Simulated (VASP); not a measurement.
# FeW3Se8 (P1) in VASP: a series of runs

FeW3Se8 is run at these levels: PBEsol+U; tasks: single point.

All numbers are computed with VASP 6.6.1; they aren't measurements. Logs are shortened: lines on timing, memory, paths and dates and some standing lists are left out, and cuts for length are marked.

### Step 1. The cell of the first run

The typed cell holds 24 atoms: a = 6.580 Å, b = 6.580 Å, c = 12.970 Å, α = 90.00°, β = 90.00°, γ = 120.00°.

### Step 2. Single point, PBEsol+U, collinear spin

Contents of INCAR:

```
SYSTEM = FeW3Se8
ALGO = Normal ; EDIFF = 1E-6
ENCUT = 520 ; GGA = PS
ISIF = 2 ; ISMEAR = 0
ISPIN = 2 ; LASPH = .True.
LCHARG = .True. ; LDAU = .True.
LDAUJ = 0 0 0 ; LDAUL = 2 -1 -1
LDAUPRINT = 1 ; LDAUTYPE = 2
LDAUU = 4 0 0 ; LELF = .True.
LMAXMIX = 4 ; LORBIT = 11
LREAL = Auto ; LUSENCCL = .False.
LVHAR = .True. ; LWAVE = .False.
MAGMOM = 3.24 3.25 -0.07 -0.06 -0.08 -0.07 -0.07 -0.08 -0.07 -0.07 -0.07 -0.02 -0.07 -0.07 -0.07 -0.02 -0.07 -0.07 -0.07 -0.02 -0.07 -0.07 -0.07 -0.02 ; NBANDS = 120
NELM = 150 ; PREC = Accurate
SIGMA = 0.05
```

Contents of KPOINTS:

```
k-points
0
Gamma
  3 3 2
  0 0 0
```

Contents of POSCAR:

```
FeW3Se8
1.0
    6.5799969000      0.0000000000      0.0000000000
   -3.2899985000      5.6984445000      0.0000000000
    0.0000000000      0.0000000000     12.9700000000
Fe W Se
2 6 16
Direct
    0.1692372192      0.3421101422      0.2497286309
    0.3350807218      0.1648384281      0.7496313223
    0.1659761925      0.8326171651      0.2497396291
    0.6646567471      0.3305759986      0.2497550485
    0.6652153227      0.8325629812      0.2497642327
    0.3329529094      0.6654213286      0.7496579791
    0.8339971795      0.1664718283      0.7496903644
    0.8340717168      0.6651235551      0.7496419673
    0.1684530634      0.3310372453      0.6229887147
    0.1673988872      0.8326193768      0.6223404954
    0.6666810468      0.3317610711      0.6223619150
    0.6671186974      0.8324331285      0.6215460384
    0.3301870967      0.1686105457      0.1233922688
    0.3344510351      0.6707143026      0.1215747954
    0.8352677514      0.1677255171      0.1229481443
    0.8317481591      0.6648446680      0.1216485608
    0.1683463486      0.3312803602      0.8764307298
    0.1673303351      0.8326187156      0.8769335440
    0.6665791997      0.3318532286      0.8769442831
    0.6670217941      0.8322601501      0.8777853668
    0.3299647560      0.1688404881      0.3760438635
    0.3344410268      0.6708420838      0.3779314257
    0.8353903413      0.1679210890      0.3765569990
    0.8318705069      0.6649110040      0.3778534753
```

Potentials or basis: VASP PAW PBE potentials, release 64 (Fe, W_sv, Se).

The run is started by

```sh
$ cat potpaw_PBE.64/Fe/POTCAR potpaw_PBE.64/W_sv/POTCAR potpaw_PBE.64/Se/POTCAR > POTCAR
$ mpirun -np 1 vasp_std > vasp.out
```

OUTCAR:

```text
SYSTEM = FeW3Se8
   EDIFF = 1E-6
   ENCUT = 520
   GGA = PS
   ISIF = 2
   ISMEAR = 0
   ISPIN = 2
   LASPH = .True.
   LORBIT = 11
   LREAL = Auto
   NELM = 150
   PREC = Accurate

 ion  position               nearest neighbor table
   1  0.169  0.342  0.250-  14 2.50  22 2.50  21 2.51  13 2.51  23 2.52  15 2.52   3 3.24   5 3.25
                             4 3.28   4 3.30
   2  0.335  0.165  0.750-   9 2.51  19 2.51  11 2.51  17 2.51  10 2.51  18 2.51   7 3.28   6 3.28
                             8 3.29   8 3.29   6 3.30   7 3.30
   3  0.166  0.833  0.250-  22 2.51  14 2.51  13 2.52  21 2.52  24 2.53  16 2.53   1 3.24   4 3.28
                             5 3.29   5 3.29   4 3.30
   4  0.665  0.331  0.250-  23 2.51  15 2.51  13 2.51  21 2.51  16 2.53  24 2.53   5 3.28   3 3.28
                             1 3.28   1 3.30   3 3.30   5 3.30
   5  0.665  0.833  0.250-  22 2.51  14 2.51  15 2.52  23 2.52  16 2.53  24 2.53   1 3.25   4 3.28
                             3 3.29   3 3.29   4 3.30
   6  0.333  0.665  0.750-  18 2.51  10 2.51  17 2.52   9 2.52  20 2.53  12 2.53   2 3.28   8 3.28
                             7 3.28   7 3.30   8 3.30   2 3.30
   7  0.834  0.166  0.750-  11 2.51  19 2.51  17 2.52   9 2.52  12 2.53  20 2.53   2 3.28   8 3.28
                             6 3.28   6 3.30   8 3.30   2 3.30
   8  0.834  0.665  0.750-  18 2.52  19 2.52  11 2.52  10 2.52  12 2.53  20 2.53   7 3.28   6 3.28
                             2 3.29   2 3.29   6 3.30   7 3.30
   9  0.168  0.331  0.623-   2 2.51   6 2.52   7 2.52
  10  0.167  0.833  0.622-   2 2.51   6 2.51   8 2.52
  11  0.667  0.332  0.622-   2 2.51   7 2.51   8 2.52
  12  0.667  0.832  0.622-   7 2.53   6 2.53   8 2.53
  13  0.330  0.169  0.123-   1 2.51   4 2.51   3 2.52
  14  0.334  0.671  0.122-   1 2.50   3 2.51   5 2.51
[... 8 lines left out ...]
  23  0.835  0.168  0.377-   4 2.51   1 2.52   5 2.52
  24  0.832  0.665  0.378-   3 2.53   5 2.53   4 2.53

  LATTYP: Found a hexagonal cell.
 ALAT       =     6.5799969000
 C/A-ratio  =     1.9711255487

  Lattice vectors:

 A1 = (   6.5799969000,   0.0000000000,   0.0000000000)
 A2 = (  -3.2899985000,   5.6984445000,   0.0000000000)
 A3 = (   0.0000000000,   0.0000000000,  12.9700000000)

Analysis of symmetry for initial positions (statically):
=====================================================================
 Subroutine PRICEL returns:
 Original cell was already a primitive cell.

 Routine SETGRP: Setting up the symmetry group for a
 hexagonal supercell.

 Subroutine GETGRP returns: Found  1 space group operations
 (whereof  1 operations were pure point group operations)
 out of a pool of 24 trial point group operations.

The static configuration has the point symmetry C_1 .

Analysis of symmetry for dynamics (positions and initial velocities):
=====================================================================
 Subroutine PRICEL returns:
 Original cell was already a primitive cell.

 Routine SETGRP: Setting up the symmetry group for a
 hexagonal supercell.

 Subroutine GETGRP returns: Found  1 space group operations
 (whereof  1 operations were pure point group operations)
 out of a pool of 24 trial point group operations.

The dynamic configuration has the point symmetry C_1 .

Analysis of structural, dynamic, and magnetic symmetry:
=====================================================================
 Subroutine PRICEL returns:
 Original cell was already a primitive cell.

 Routine SETGRP: Setting up the symmetry group for a
 hexagonal supercell.

 Subroutine GETGRP returns: Found  1 space group operations
 (whereof  1 operations were pure point group operations)
 out of a pool of 24 trial point group operations.

The overall configuration has the point symmetry C_1 .

 Subroutine INISYM returns: Found  1 space group operations
 (whereof  1 operations are pure point group operations),
[... 193 lines left out ...]
  o =  0.3344  v =  0.0000  0.0000  0.0000  0.0000  0.0000  0.9919  0.0045 -0.1148 -0.0100 -0.0531      0.0000  0.0000  0.0000  0.0000  0.0000 -0.0000 -0.0000  0.0000  0.0000  0.0000
  o =  0.3789  v = -0.0000 -0.0000 -0.0000 -0.0000 -0.0000 -0.1042 -0.0000 -0.9796  0.0004  0.1717      0.0000  0.0000  0.0000  0.0000  0.0000  0.0000  0.0000  0.0000  0.0000  0.0000
  o =  0.9180  v =  0.0044  0.2890  0.0002 -0.9573 -0.0010  0.0000  0.0000  0.0000  0.0000  0.0000      0.0000  0.0000  0.0000  0.0000  0.0000  0.0000  0.0000  0.0000  0.0000  0.0000
  o =  0.9195  v =  0.0004  0.9573  0.0002  0.2890  0.0020  0.0000  0.0000  0.0000  0.0000  0.0000      0.0000  0.0000  0.0000  0.0000  0.0000  0.0000  0.0000  0.0000  0.0000  0.0000
  o =  0.9406  v = -0.9609  0.0014 -0.2272 -0.0042  0.1581  0.0000  0.0000  0.0000  0.0000  0.0000      0.0000 -0.0000  0.0000  0.0000  0.0000  0.0000  0.0000  0.0000  0.0000  0.0000
  o =  0.9432  v =  0.2722 -0.0009 -0.8790  0.0004  0.3915  0.0000  0.0000  0.0000  0.0000  0.0000      0.0000  0.0000  0.0000  0.0000  0.0000  0.0000  0.0000  0.0000  0.0000  0.0000
  o =  0.9504  v =  0.0500 -0.0017  0.4192 -0.0011  0.9065 -0.0000 -0.0000 -0.0000 -0.0000 -0.0000      0.0000  0.0000  0.0000  0.0000 -0.0000  0.0000  0.0000  0.0000  0.0000  0.0000

atom =   2  type =  1  l = 2

 onsite density matrix

spin component  1

  0.9446 -0.0001 -0.0006  0.0001  0.0011
 -0.0001  0.9191  0.0000  0.0002  0.0000
 -0.0006  0.0000  0.9447 -0.0000  0.0003
  0.0001  0.0002 -0.0000  0.9183 -0.0001
  0.0011  0.0000  0.0003 -0.0001  0.9458

spin component  2

  0.2927  0.0003  0.0050 -0.0004 -0.0100
  0.0003  0.2945 -0.0001  0.0004 -0.0002
  0.0050 -0.0001  0.3759  0.0001 -0.0012
 -0.0004  0.0004  0.0001  0.2961  0.0003
 -0.0100 -0.0002 -0.0012  0.0003  0.2823

 occupancies and eigenvectors

  o =  0.2762  v =  0.0000  0.0000  0.0000  0.0000  0.0000 -0.5215  0.0003  0.0161  0.0020 -0.8531      0.0000  0.0000  0.0000  0.0000  0.0000  0.0000  0.0000  0.0000  0.0000  0.0000
  o =  0.2943  v =  0.0000  0.0000  0.0000  0.0000  0.0000  0.0885 -0.9619 -0.0080  0.2528 -0.0540      0.0000  0.0000  0.0000  0.0000  0.0000  0.0000  0.0000  0.0000  0.0000  0.0000
  o =  0.2961  v =  0.0000  0.0000  0.0000  0.0000  0.0000 -0.1327 -0.2668  0.0105 -0.9512  0.0791      0.0000  0.0000  0.0000  0.0000  0.0000  0.0000  0.0000  0.0000  0.0000  0.0000
  o =  0.2985  v =  0.0000  0.0000  0.0000  0.0000  0.0000  0.8359  0.0598 -0.0621 -0.1767 -0.5125      0.0000  0.0000  0.0000  0.0000  0.0000  0.0000  0.0000  0.0000  0.0000  0.0000
  o =  0.3762  v =  0.0000  0.0000  0.0000  0.0000  0.0000  0.0626 -0.0012  0.9979  0.0010 -0.0194      0.0000  0.0000  0.0000  0.0000  0.0000  0.0000  0.0000  0.0000  0.0000  0.0000
  o =  0.9183  v = -0.0033 -0.2193  0.0002  0.9757  0.0027  0.0000  0.0000  0.0000  0.0000  0.0000      0.0000  0.0000  0.0000  0.0000  0.0000  0.0000  0.0000  0.0000  0.0000  0.0000
  o =  0.9191  v =  0.0019  0.9757 -0.0007  0.2193 -0.0002  0.0000  0.0000  0.0000  0.0000  0.0000      0.0000  0.0000  0.0000  0.0000  0.0000  0.0000  0.0000  0.0000  0.0000  0.0000
  o =  0.9436  v = -0.7429  0.0019 -0.5088 -0.0032  0.4349  0.0000  0.0000  0.0000  0.0000  0.0000      0.0000  0.0000  0.0000  0.0000  0.0000  0.0000  0.0000  0.0000  0.0000  0.0000
  o =  0.9451  v = -0.4036  0.0019  0.8589 -0.0020  0.3153  0.0000  0.0000  0.0000  0.0000  0.0000      0.0000  0.0000  0.0000  0.0000  0.0000  0.0000  0.0000  0.0000  0.0000  0.0000
  o =  0.9464  v =  0.5340 -0.0008 -0.0587 -0.0007  0.8435  0.0000  0.0000  0.0000  0.0000  0.0000      0.0000  0.0000  0.0000  0.0000  0.0000  0.0000  0.0000  0.0000  0.0000  0.0000

 number of electron     196.0000003 magnetization       4.0355099

 Free energy of the ion-electron system (eV)
  ---------------------------------------------------
  ext. energy  EPLUGINS =         0.00000000
  ---------------------------------------------------
  free energy    TOTEN  =      -165.83614621 eV

  energy without entropy =     -165.83271485  energy(sigma->0) =     -165.83443053

 E-fermi :   5.7011     XC(G=0): -10.7497

 val. band max:        5.6843492269   @ k =   0.0000   0.0000   0.0000
 cond. band min:       5.7277223111   @ k =   0.3333   0.3333   0.0000
 fundamental gap:      0.0433730842
 Fermi energy:         5.7011343991

 spin component 1

 k-point     1 :       0.0000    0.0000    0.0000
  band No.  band energies     occupation
      1     -68.6669      1.00000
      2     -68.6584      1.00000
      3     -68.6516      1.00000
      4     -68.6477      1.00000
      5     -68.6472      1.00000
      6     -68.6418      1.00000
[... 1119 lines left out ...]
    109       7.2303      0.00000
    110       7.2320      0.00000
 Fermi energy:         5.7011343991

 spin component 2

 k-point     1 :       0.0000    0.0000    0.0000
  band No.  band energies     occupation
      1     -68.7218      1.00000
      2     -68.7141      1.00000
      3     -68.7071      1.00000
      4     -68.7042      1.00000
      5     -68.7031      1.00000
      6     -68.6982      1.00000
[... 1119 lines left out ...]
    109       7.5464      0.00000
    110       7.5492      0.00000
 [bands above 110 left out]

------------------------ aborting loop because EDIFF is reached ----------------------------------------

  FORCE on cell =-STRESS in cart. coord.  units (eV):
  Direction    XX          YY          ZZ          XY          YZ          ZX
  --------------------------------------------------------------------------------------
  -------------------------------------------------------------------------------------
  Total       -0.4203350      0.3992769      2.8002500      0.0348817     -0.0275846      0.0313758
  in kB       -1.3847907      1.3154150      9.2254041      0.1149177     -0.0908772      0.1033672
  external PRESSURE =       3.0520095 kB  Pullay stress =       0.0000000 kB

 VOLUME and BASIS-vectors are now :
 -----------------------------------------------------------------------------
  energy-cutoff  :      520.00
  volume of cell :      486.32
      direct lattice vectors                 reciprocal lattice vectors
     6.579996900  0.000000000  0.000000000     0.151975755  0.087743244 -0.000000000
    -3.289998500  5.698444500  0.000000000     0.000000000  0.175486486  0.000000000
     0.000000000  0.000000000 12.970000000     0.000000000 -0.000000000  0.077101002

 POSITION                                       TOTAL-FORCE (eV/Angst)
 -----------------------------------------------------------------------------------
     -0.01196      1.94950      3.23898        -0.000998     -0.066723     -0.001549
      1.66251      0.93932      9.72272        -0.014278     -0.005913      0.005326
     -1.64719      4.74462      3.23912        -0.072338      0.011623      0.000200
      3.28584      1.88377      3.23932        -0.002339      0.085874      0.001715
      1.63798      4.74431      3.23944         0.063004      0.005863     -0.000023
      0.00159      3.79187      9.72306         0.047400      0.019651     -0.003062
[... 16 lines left out ...]
      4.94441      0.95689      4.88394         0.069287      0.030380      0.068712
      3.28615      3.78896      4.90076        -0.002911      0.003329      0.021253
 -----------------------------------------------------------------------------------
    total drift:                               -0.001823      0.004736      0.008074

  FREE ENERGIE OF THE ION-ELECTRON SYSTEM (eV)
  ---------------------------------------------------
  free  energy   TOTEN  =      -165.8361462115 eV

  energy  without entropy=     -165.8327148515  energy(sigma->0) =     -165.83443053

 total charge

# of ion       s       p       d       tot
------------------------------------------
    1        0.356   0.446   6.189   6.991
    2        0.356   0.446   6.189   6.990
    3        2.322   6.285   3.396  12.003
    4        2.323   6.286   3.394  12.003
    5        2.322   6.284   3.395  12.001
    6        2.323   6.285   3.395  12.003
[... 16 lines left out ...]
   23        1.483   2.310   0.064   3.857
   24        1.478   2.333   0.074   3.885
--------------------------------------------------
tot         38.359  75.667  33.814 147.841

 magnetization (x)

# of ion       s       p       d       tot
------------------------------------------
    1        0.022   0.017   3.127   3.166
    2        0.023   0.016   3.130   3.169
    3       -0.000  -0.005  -0.121  -0.126
    4       -0.001  -0.005  -0.119  -0.125
    5       -0.000  -0.005  -0.124  -0.129
    6       -0.000  -0.005  -0.120  -0.126
[... 16 lines left out ...]
   23        0.002  -0.061  -0.002  -0.061
   24       -0.000  -0.021  -0.001  -0.022
--------------------------------------------------
tot          0.066  -0.817   5.503   4.751
```

Wall time 16 min (1 × NVIDIA H100 80GB with 1 thread of AMD EPYC 7R13 (Zen 3), shared host); peak memory 2 GiB.

What came out:

```
Free energy                                           : -165.8361 eV
Pressure                                              : 0.3 GPa
Largest force                                         : 0.124 eV/Å
Band gap on the k mesh                                : 0.04 eV (least direct gap 0.13 eV)
Net moment                                            : 4.04 μB per cell
Site moments                                          : Fe +3.17; W -0.13, -0.12 (each value once); Se -0.06, -0.02 (each value once) μB
Valence electrons inside the program's atomic spheres : Fe 6.99; W 12.00; Se 3.86, 3.88 (each value once)
```

Forces on the atoms (eV/Å):
```
Fe  -0.001 -0.067 -0.002
Fe  -0.014 -0.006  0.005
W   -0.072  0.012  0.000
W   -0.002  0.086  0.002
W    0.063  0.006  0.000
W    0.047  0.020 -0.003
W    0.012 -0.054  0.000
W   -0.045  0.025  0.000
Se   0.067 -0.039 -0.077
Se  -0.002  0.084 -0.062
Se  -0.069 -0.032 -0.076
Se   0.005 -0.003 -0.026
Se  -0.071  0.033 -0.077
Se   0.004 -0.088 -0.080
Se   0.070  0.037 -0.067
Se  -0.001  0.006 -0.019
Se   0.067 -0.046  0.071
Se  -0.005  0.089  0.065
Se  -0.071 -0.034  0.075
Se   0.005  0.005  0.025
Se  -0.060  0.027  0.073
Se   0.007 -0.094  0.081
Se   0.069  0.030  0.069
Se  -0.003  0.003  0.021
```

Stress tensor (GPa, compression positive):
```
-0.14  0.01  0.01
 0.01  0.13 -0.01
 0.01 -0.01  0.92
```

Eigenvalues of the final occupation matrices:
```
    site  spin  trace               eigenvalues
site 1 d     1   4.67  0.92 0.92 0.94 0.94 0.95
site 1 d     2   1.54  0.24 0.29 0.30 0.33 0.38
site 2 d     1   4.67  0.92 0.92 0.94 0.95 0.95
site 2 d     2   1.54  0.28 0.29 0.30 0.30 0.38
```

Caveat: the PAW data sets were made with another functional, which shifts forces and pressure a little; spin-orbit coupling is left out, which moves the levels of the heavy elements. A k mesh can miss the band edges.

### Step 3. Single point, PBEsol+U, collinear spin, antiferromagnetic start

Contents of INCAR:

```
SYSTEM = FeW3Se8
PREC = Accurate
ENCUT = 520
EDIFF = 1E-6
ISMEAR = 0
SIGMA = 0.05
LREAL = Auto
LASPH = .TRUE.
NELM = 150
ALGO = Normal
ISIF = 2
LWAVE = .FALSE.
LCHARG = .FALSE.
ISPIN = 2
MAGMOM = 2.95 -2.96 -0.07 -0.06 -0.07 0.07 0.07 0.06 0.06 0.07 0.07 0.02 -0.07 -0.06 -0.07 -0.02 0.07 0.07 0.07 0.02 -0.07 -0.06 -0.07 -0.02
LORBIT = 11
LMAXMIX = 4
LDAU = .TRUE.
LDAUTYPE = 2
LDAUL = 2 -1 -1
LDAUU = 4 0 0
LDAUJ = 0 0 0
LDAUPRINT = 1
GGA = PS
NBANDS = 120
LUSENCCL = .FALSE.
```

Contents of KPOINTS:

```
regular mesh
0
G
  3 3 2
  0 0 0
```

POSCAR is that of step 2.

Potentials or basis: VASP PAW PBE potentials, release 64 (Fe, W_sv, Se).

The run is started by

```sh
$ cat potpaw_PBE.64/Fe/POTCAR potpaw_PBE.64/W_sv/POTCAR potpaw_PBE.64/Se/POTCAR > POTCAR
$ mpirun -np 1 vasp_std > vasp.out
```

It took 11 min on 1 × NVIDIA H100 80GB with 1 thread of AMD EPYC 7R13 (Zen 3), shared host; peak memory 2 GiB.

It converged, with:

```yaml
Free_energy: -165.8311 eV
Pressure: 0.3 GPa
Largest_force: 0.121 eV/Å
Band_gap_on_the_k_mesh: 0.19 eV
Net_moment: 0.00 μB per cell
Site_moments: Fe +3.16, -3.16; W -0.13, -0.12, +0.12, +0.13 (each value once); Se +0.06, +0.02, -0.06, -0.02 (each value once) μB
Valence_electrons_inside_the_program's_atomic_spheres: Fe 6.99; W 12.00; Se 3.86, 3.88 (each value once)
```

Forces in eV/Å, atoms in the order of the input:
```
Fe   0.010 -0.071 -0.002
Fe  -0.023  0.001  0.005
W   -0.082  0.016  0.000
W   -0.014  0.094  0.002
W    0.077 -0.005  0.000
W    0.056  0.013 -0.003
W    0.024 -0.060  0.000
W   -0.061  0.033  0.000
Se   0.067 -0.039 -0.064
Se  -0.001  0.086 -0.056
Se  -0.071 -0.034 -0.069
Se   0.006 -0.004 -0.028
Se  -0.071  0.034 -0.065
Se   0.002 -0.091 -0.072
Se   0.072  0.039 -0.061
Se  -0.001  0.007 -0.021
Se   0.067 -0.046  0.058
Se  -0.004  0.092  0.059
Se  -0.073 -0.036  0.069
Se   0.005  0.005  0.027
Se  -0.060  0.027  0.062
Se   0.006 -0.096  0.073
Se   0.071  0.032  0.063
Se  -0.003  0.004  0.023
```

Stress tensor (GPa, compression positive):
```
-0.15  0.04  0.01
 0.04  0.14 -0.01
 0.01 -0.01  0.92
```

Levels at points of the mesh, in eV from the valence-band top:
Spin up:
| k point | band 95 | band 96 | band 97 | band 98 | band 99 | band 100 | band 101 | band 102 |
| --- | --- | --- | --- | --- | --- | --- | --- | --- |
| (0.00, 0.00, 0.00) | -0.97 | -0.37 | -0.29 | -0.24 | 0.75 | 0.79 | 0.86 | 1.42 |
| (0.00, 0.00, 0.50) | -0.74 | -0.37 | -0.30 | -0.09 | 0.76 | 0.81 | 0.90 | 1.42 |
Spin down:
| k point | band 96 | band 97 | band 98 | band 99 | band 100 | band 101 |
| --- | --- | --- | --- | --- | --- | --- |
| (0.00, 0.00, 0.00) | -0.35 | -0.33 | -0.24 | 0.77 | 0.77 | 0.86 |
| (0.00, 0.00, 0.50) | -0.35 | -0.33 | -0.09 | 0.78 | 0.78 | 0.90 |

Eigenvalues of the final occupation matrices:
| site | spin | trace | eigenvalues |
| --- | --- | --- | --- |
| site 1 d | 1 | 4.67 | 0.92 0.92 0.94 0.94 0.95 |
| site 1 d | 2 | 1.55 | 0.24 0.29 0.30 0.34 0.39 |
| site 2 d | 1 | 1.54 | 0.27 0.29 0.29 0.30 0.39 |
| site 2 d | 2 | 4.67 | 0.92 0.92 0.94 0.95 0.95 |

Caveat: the antiferromagnetic order is the one typed at the start, and another may lie lower; the PAW data sets were made with another functional, which shifts forces and pressure a little; spin-orbit coupling is left out, which moves the levels of the heavy elements. A k mesh can miss the band edges.
